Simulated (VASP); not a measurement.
# GaP (F-43m) in VASP: further runs

Runs on GaP. Level: PBE+D3(BJ). Tasks: single point.

Program: VASP 6.6.1. These are calculated values, not measurements. Logs are shortened: lines on timing, memory, paths and dates and some standing lists are left out, and cuts for length are marked.

## Step 1: The cell of the first run

It takes space group F-43m (No. 216, cubic). Conventional cell: a = 5.446 Å, b = 5.446 Å, c = 5.446 Å, α = 90.00°, β = 90.00°, γ = 90.00°. Within 3.1 Å of Ga (site symmetry -43m) lie 4 P at 2.36 Å. Within 3.1 Å of P (site symmetry -43m) lie 4 Ga at 2.36 Å.

## Step 2: Single point, PBE+D3(BJ)

INCAR

```
PREC = Accurate
ENCUT = 500
EDIFF = 1E-6
ISMEAR = 0
SIGMA = 0.02
LREAL = F
LASPH = T
NELM = 120
ALGO = Normal
ISIF = 2
LWAVE = F
LCHARG = F
GGA = PE
IVDW = 12
NBANDS = 16
GGA_COMPAT = F
```

KPOINTS

```
regular mesh
0
Gamma
  8 8 8
```

POSCAR

```
GaP
1.0
    0.0000000000      2.7231706640      2.7231706640
    2.7231706640      0.0000000000      2.7231706640
    2.7231706640      2.7231706640      0.0000000000
Ga P
1 1
Direct
    0.0000000000      0.0000000000      0.0000000000
    0.2500000000      0.2500000000      0.2500000000
```

Potentials or basis: VASP PAW PBE potentials, release 64 (Ga_d, P).

Command:

```bash
cat potpaw_PBE.64/Ga_d/POTCAR potpaw_PBE.64/P/POTCAR > POTCAR
mpirun -np 1 vasp_std > vasp.out
```

OUTCAR:

```text
PREC = Accurate
   ENCUT = 500
   EDIFF = 1E-6
   ISMEAR = 0
   LREAL = F
   LASPH = T
   NELM = 120
   ISIF = 2
   GGA = PE
   IVDW = 12
 IVDW          = 12

 ion  position               nearest neighbor table
   1  0.000  0.000  0.000-   2 2.36   2 2.36   2 2.36   2 2.36
   2  0.250  0.250  0.250-   1 2.36   1 2.36   1 2.36   1 2.36

  LATTYP: Found a face centered cubic cell.
 ALAT       =     5.4463413280

  Lattice vectors:

 A1 = (   0.0000000000,   2.7231706640,   2.7231706640)
 A2 = (   2.7231706640,   0.0000000000,   2.7231706640)
 A3 = (   2.7231706640,   2.7231706640,   0.0000000000)

Analysis of symmetry for initial positions (statically):
=====================================================================
 Subroutine PRICEL returns:
 Original cell was already a primitive cell.

 Routine SETGRP: Setting up the symmetry group for a
 face centered cubic supercell.

 Subroutine GETGRP returns: Found 24 space group operations
 (whereof 24 operations were pure point group operations)
 out of a pool of 48 trial point group operations.

The static configuration has the point symmetry T_d .

Analysis of symmetry for dynamics (positions and initial velocities):
=====================================================================
 Subroutine PRICEL returns:
 Original cell was already a primitive cell.

 Routine SETGRP: Setting up the symmetry group for a
 face centered cubic supercell.

 Subroutine GETGRP returns: Found 24 space group operations
 (whereof 24 operations were pure point group operations)
 out of a pool of 48 trial point group operations.

The dynamic configuration has the point symmetry T_d .

 Subroutine INISYM returns: Found 24 space group operations
 (whereof 24 operations are pure point group operations),
 and found     1 'primitive' translations

----------------------------------------------------------------------------------------

                                     Primitive cell

  volume of cell :      40.3882

  direct lattice vectors                    reciprocal lattice vectors
     0.000000000  2.723170664  2.723170664    -0.183609499  0.183609499  0.183609499
     2.723170664  0.000000000  2.723170664     0.183609499 -0.183609499  0.183609499
     2.723170664  2.723170664  0.000000000     0.183609499  0.183609499 -0.183609499

  length of vectors
     3.851144886  3.851144886  3.851144886     0.318020980  0.318020980  0.318020980

  position of ions in fractional coordinates (direct lattice)
     0.000000000  0.000000000  0.000000000
     0.250000000  0.250000000  0.250000000

  ion indices of the primitive-cell ions
   primitive index   ion index
                 1           1
                 2           2

----------------------------------------------------------------------------------------

 KPOINTS: regular mesh

Automatic generation of k-mesh.
 Grid dimensions read from file:
 generate k-points for:    8    8    8

 Generating k-lattice:

  Cartesian coordinates                     Fractional coordinates (reciprocal lattice)
    -0.022951187  0.022951187  0.022951187     0.125000000  0.000000000  0.000000000
     0.022951187 -0.022951187  0.022951187     0.000000000  0.125000000  0.000000000
     0.022951187  0.022951187 -0.022951187     0.000000000  0.000000000  0.125000000

  Length of vectors
     0.039752623  0.039752623  0.039752623

  Shift w.r.t. Gamma in fractional coordinates (k-lattice)
     0.000000000  0.000000000  0.000000000

 Subroutine IBZKPT returns following result:
 ===========================================

 Found     29 irreducible k-points:

 Following reciprocal coordinates:
            Coordinates               Weight
  0.000000  0.000000  0.000000      1.000000
  0.125000  0.000000  0.000000      8.000000
  0.250000  0.000000  0.000000      8.000000
  0.375000  0.000000  0.000000      8.000000
  0.500000  0.000000  0.000000      4.000000
  0.125000  0.125000  0.000000      6.000000
[... 16 lines left out ...]
  0.500000  0.250000  0.125000     48.000000
 -0.375000  0.250000  0.125000     24.000000
 [... further k-points ...]
   k-points           NKPTS =     29   k-points in BZ     NKDIM =     29   number of bands    NBANDS=     16
   number of dos      NEDOS =    301   number of ions     NIONS =      2
   total plane-waves  NPLWV =  21952
   dimension x,y,z NGX =    28 NGY =   28 NGZ =   28
   dimension x,y,z NGXF=    56 NGYF=   56 NGZF=   56
   ions per type =               1   1
   NGX,Y,Z   is equivalent  to a cutoff of  12.09, 12.09, 12.09 a.u.
   NGXF,Y,Z  is equivalent  to a cutoff of  24.17, 24.17, 24.17 a.u.
 SYSTEM =  unknown system
   PREC   = accura    normal or accurate (medium, high low for compatibility)
   ISTART =      0    job   : 0-new  1-cont  2-samecut
   ICHARG =      2    charge: 1-file 2-atom 10-const
   ISPIN  =      1    spin polarized calculation?
   LNONCOLLINEAR =      F non collinear calculations
   LSORBIT =      F    spin-orbit coupling
   LASPH  =      T    aspherical Exc in radial PAW
   ENCUT  =  500.0 eV  36.75 Ry    6.06 a.u.   7.02  7.02  7.02*2*pi/ulx,y,z
   NELM   =    120;   NELMIN=  2; NELMDL= -5     # of ELM steps
   EDIFF  = 0.1E-05   stopping-criterion for ELM
   LREAL  =      F    real-space projection
   EDIFFG = 0.1E-04   stopping-criterion for IOM
   NSW    =      0    number of steps for IOM
   IBRION =     -1    ionic relax: 0-MD 1-quasi-New 2-CG
   NFREE  =      0    steps in history (QN), initial steepest desc. (CG)
   ISIF   =      2    stress and relaxation
   ISYM   =      2    0-nonsym 1-usesym 2-fastsym
   POTIM  = 0.5000    time-step for ionic-motion
   TEBEG  =    0.0;   TEEND  =   0.0 temperature during run
   PSTRESS=    0.0 pullay stress
   NELECT =      18.0000    total number of electrons
   NUPDOWN=      -1.0000    fix difference up-down
   EMIN   =  10.00;   EMAX   =-10.00  energy-range for DOS
   EFERMI =   0.00;   METHOD = LEGACY
   ISMEAR =     0;   SIGMA  =   0.02  broadening in eV -4-tet -1-fermi 0-gaus
   EFERMI_NEDOS =   21; number of points for ismear=-14 and -15
   IALGO  =     38    algorithm
   IMIX   =      4    mixing-type and parameters
     AMIX     =   0.40;   BMIX     =  1.00
     AMIX_MAG =   1.60;   BMIX_MAG =  1.00
  volume/ion in A,a.u.               =      20.19       136.28
  Fermi-wavevector in a.u.,A,eV,Ry     =   1.250492  2.363087 21.275831  1.563729
  Thomas-Fermi vector in A             =   2.384483
   LORBIT       =      0    0 simple, 1 ext, 2 COOP (PROOUT), +10 PAW based schemes
   GGA     = PE    functional components
   LHFCALC =     F    Hartree Fock is set to
   AEXX    =    0.0000 exact exchange contribution
   IVDW    =    12    specifies the selected vdW correction
   LEPSILON=     F    determine dielectric tensor
   LRPA    =     F    only Hartree local field effects (RPA)
 non-spin polarized calculation
 Gauss-broadening in eV      SIGMA  =   0.02
  energy-cutoff  :      500.00
  volume of cell :       40.39
 maximum number of plane-waves:      1036
   NGX = 13   NGY = 13   NGZ = 13

 number of electron      18.0000016 magnetization

 Free energy of the ion-electron system (eV)
  ---------------------------------------------------
  ext. energy  EPLUGINS =         0.00000000
  ---------------------------------------------------
  free energy    TOTEN  =        -9.11451700 eV

  energy without entropy =       -9.11451700  energy(sigma->0) =       -9.11451700

 E-fermi :   4.8054     XC(G=0):  -9.8435

 val. band max:        4.6757240027   @ k =   0.0000   0.0000   0.0000
 cond. band min:       6.3138772274   @ k =   0.3750   0.3750   0.0000
 fundamental gap:      1.6381532247
 Fermi energy:         4.8054084195

 k-point     1 :       0.0000    0.0000    0.0000
  band No.  band energies     occupation
      1      -9.8791      2.00000
      2      -9.8791      2.00000
      3      -9.8791      2.00000
      4      -9.7787      2.00000
      5      -9.7787      2.00000
      6      -7.8333      2.00000
[... 8 lines left out ...]
     15      14.4664      0.00000
     16      14.4664      0.00000

 k-point     2 :       0.1250    0.0000    0.0000
  band No.  band energies     occupation
      1      -9.8929      2.00000
      2      -9.8743      2.00000
      3      -9.8743      2.00000
      4      -9.7787      2.00000
      5      -9.7787      2.00000
      6      -7.6303      2.00000
[... 8 lines left out ...]
     15      13.8425      0.00000
     16      14.3888      0.00000

 k-point     3 :       0.2500    0.0000    0.0000
  band No.  band energies     occupation
      1      -9.9234      2.00000
      2      -9.8642      2.00000
      3      -9.8642      2.00000
      4      -9.7774      2.00000
      5      -9.7774      2.00000
      6      -7.0550      2.00000
[... 8 lines left out ...]
     15      13.6600      0.00000
     16      14.6109      0.00000

 k-point     4 :       0.3750    0.0000    0.0000
  band No.  band energies     occupation
      1      -9.9508      2.00000
      2      -9.8565      2.00000
      3      -9.8565      2.00000
      4      -9.7736      2.00000
      5      -9.7736      2.00000
      6      -6.2522      2.00000
[... 8 lines left out ...]
     15      14.8603      0.00000
     16      14.8603      0.00000

 k-point     5 :       0.5000    0.0000    0.0000
  band No.  band energies     occupation
      1      -9.9614      2.00000
      2      -9.8541      2.00000
      3      -9.8541      2.00000
      4      -9.7712      2.00000
      5      -9.7712      2.00000
      6      -5.7597      2.00000
[... 8 lines left out ...]
     15      16.3704      0.00000
     16      16.3704      0.00000

 k-point     6 :       0.1250    0.1250    0.0000
  band No.  band energies     occupation
      1      -9.9018      2.00000
      2      -9.8699      2.00000
      3      -9.8698      2.00000
      4      -9.7828      2.00000
      5      -9.7755      2.00000
      6      -7.5629      2.00000
[... 8 lines left out ...]
     15      14.7110      0.00000
     16      14.7567      0.00000

 k-point     7 :       0.2500    0.1250    0.0000
  band No.  band energies     occupation
      1      -9.9258      2.00000
      2      -9.8613      2.00000
      3      -9.8592      2.00000
      4      -9.7859      2.00000
      5      -9.7724      2.00000
      6      -7.1106      2.00000
[... 8 lines left out ...]
     15      14.7068      0.00000
     16      15.8252      0.00000

 k-point     8 :       0.3750    0.1250    0.0000
  band No.  band energies     occupation
      1      -9.9497      2.00000
      2      -9.8546      2.00000
      3      -9.8504      2.00000
      4      -9.7841      2.00000
      5      -9.7696      2.00000
      6      -6.3656      2.00000
[... 8 lines left out ...]
     15      15.5329      0.00000
     16      15.5694      0.00000

 k-point     9 :       0.5000    0.1250    0.0000
  band No.  band energies     occupation
      1      -9.9627      2.00000
      2      -9.8517      2.00000
      3      -9.8475      2.00000
      4      -9.7781      2.00000
      5      -9.7699      2.00000
      6      -5.6808      2.00000
[... 8 lines left out ...]
     15      16.3731      0.00000
     16      16.6482      0.00000
[... 172 lines left out ...]
 k-point    19 :       0.5000    0.3750    0.0000
  band No.  band energies     occupation
      1      -9.9896      2.00000
      2      -9.8230      2.00000
      3      -9.8183      2.00000
      4      -9.8075      2.00000
      5      -9.7600      2.00000
      6      -5.0747      2.00000
[... 8 lines left out ...]
     15      16.7006      0.00000
     16      17.9209      0.00000

 k-point    20 :      -0.3750    0.3750    0.0000
  band No.  band energies     occupation
      1      -9.9816      2.00000
      2      -9.8329      2.00000
      3      -9.8224      2.00000
      4      -9.7980      2.00000
      5      -9.7663      2.00000
      6      -4.8928      2.00000
[... 8 lines left out ...]
     15      15.0927      0.00000
     16      19.3976      0.00000

 k-point    21 :       0.5000    0.5000    0.0000
  band No.  band energies     occupation
      1      -9.9976      2.00000
      2      -9.8147      2.00000
      3      -9.8133      2.00000
      4      -9.8133      2.00000
      5      -9.7567      2.00000
      6      -4.8574      2.00000
[... 8 lines left out ...]
     15      17.0791      0.00000
     16      17.6847      0.00000

 k-point    22 :       0.3750    0.2500    0.1250
  band No.  band energies     occupation
      1      -9.9467      2.00000
      2      -9.8522      2.00000
      3      -9.8482      2.00000
      4      -9.7895      2.00000
      5      -9.7695      2.00000
      6      -6.5657      2.00000
[... 8 lines left out ...]
     15      15.8067      0.00000
     16      17.1140      0.00000

 k-point    23 :       0.5000    0.2500    0.1250
  band No.  band energies     occupation
      1      -9.9623      2.00000
      2      -9.8485      2.00000
      3      -9.8390      2.00000
      4      -9.7874      2.00000
      5      -9.7696      2.00000
      6      -5.8095      2.00000
[... 8 lines left out ...]
     15      16.2325      0.00000
     16      17.5207      0.00000

 k-point    24 :      -0.3750    0.2500    0.1250
  band No.  band energies     occupation
      1      -9.9680      2.00000
      2      -9.8479      2.00000
      3      -9.8358      2.00000
      4      -9.7838      2.00000
      5      -9.7713      2.00000
      6      -5.3526      2.00000
[... 8 lines left out ...]
     15      16.6890      0.00000
     16      17.1989      0.00000

 [... further k-points ...]

------------------------ aborting loop because EDIFF is reached ----------------------------------------

 Edisp (eV)   -0.63457

 E8    (eV) :    -0.2691

  FORCE on cell =-STRESS in cart. coord.  units (eV):
  Direction    XX          YY          ZZ          XY          YZ          ZX
  --------------------------------------------------------------------------------------
  -------------------------------------------------------------------------------------
  Total      -0.02882    -0.02882    -0.02882     0.00000     0.00000     0.00000
  in kB      -1.14339    -1.14339    -1.14339     0.00000     0.00000     0.00000
  external pressure =       -1.14 kB  Pullay stress =        0.00 kB

 VOLUME and BASIS-vectors are now :
 -----------------------------------------------------------------------------
  energy-cutoff  :      500.00
  volume of cell :       40.39
      direct lattice vectors                 reciprocal lattice vectors
     0.000000000  2.723170664  2.723170664    -0.183609499  0.183609499  0.183609499
     2.723170664  0.000000000  2.723170664     0.183609499 -0.183609499  0.183609499
     2.723170664  2.723170664  0.000000000     0.183609499  0.183609499 -0.183609499

 POSITION                                       TOTAL-FORCE (eV/Angst)
 -----------------------------------------------------------------------------------
      0.00000      0.00000      0.00000        -0.000000     -0.000000     -0.000000
      1.36159      1.36159      1.36159         0.000000      0.000000      0.000000
 -----------------------------------------------------------------------------------
    total drift:                                0.000001      0.000001      0.000001

  FREE ENERGIE OF THE ION-ELECTRON SYSTEM (eV)
  ---------------------------------------------------
  free  energy   TOTEN  =        -9.7490836901 eV

  energy  without entropy=       -9.7490836901  energy(sigma->0) =       -9.74908369
```

It took 16 s on 1 thread of Intel Xeon 8481C, shared host; peak memory 0.17 GiB.

Results:

```
Free energy                : -9.7491 eV
Pressure                   : -0.1 GPa
Band gap on the k mesh     : 1.64 eV (least direct gap 1.85 eV)
Dispersion energy per atom : -0.317 eV
```

A k mesh can miss the band edges.

## Step 3: Single point, PBE+D3(BJ)

INCAR

```
SYSTEM = GaP
ALGO = Normal
EDIFF = 1E-6
ENCUT = 500
GGA = PE
GGA_COMPAT = .False.
ISIF = 2
ISMEAR = 0
IVDW = 12
LASPH = .True.
LCHARG = .False.
LREAL = .False.
LWAVE = .False.
NBANDS = 16
NELM = 120
PREC = Accurate
SIGMA = 0.02
```

KPOINTS

```
k-points
0
Gamma
  10 10 10
  0 0 0
```

POSCAR is that of step 2.

Potentials or basis: VASP PAW PBE potentials, release 64 (Ga_d, P).

Command:

```bash
cat potpaw_PBE.64/Ga_d/POTCAR potpaw_PBE.64/P/POTCAR > POTCAR
mpirun -np 1 vasp_std > vasp.out
```

It took 29 s on 1 thread of Intel Xeon 8481C, shared host; peak memory 0.17 GiB.

It converged, with:

| Property | Result |
| --- | --- |
| Free energy | -9.7511 eV |
| Pressure | -0.1 GPa |
| Band gap on the k mesh | 1.60 eV (least direct gap 1.85 eV) |
| Dispersion energy per atom | -0.317 eV |

Levels at points of the mesh, in eV from the valence-band top:
```csv
k point,band 6,band 7,band 8,band 9,band 10,band 11,band 12,band 13
"(0.00, 0.00, 0.00)",-12.51,0.00,0.00,0.00,1.85,3.89,3.89,3.89
"(0.50, 0.00, 0.00)",-10.44,-6.64,-1.12,-1.12,1.68,4.72,4.72,8.29
"(0.50, 0.50, 0.00)",-9.53,-6.76,-2.69,-2.69,1.65,1.82,10.61,10.61
```
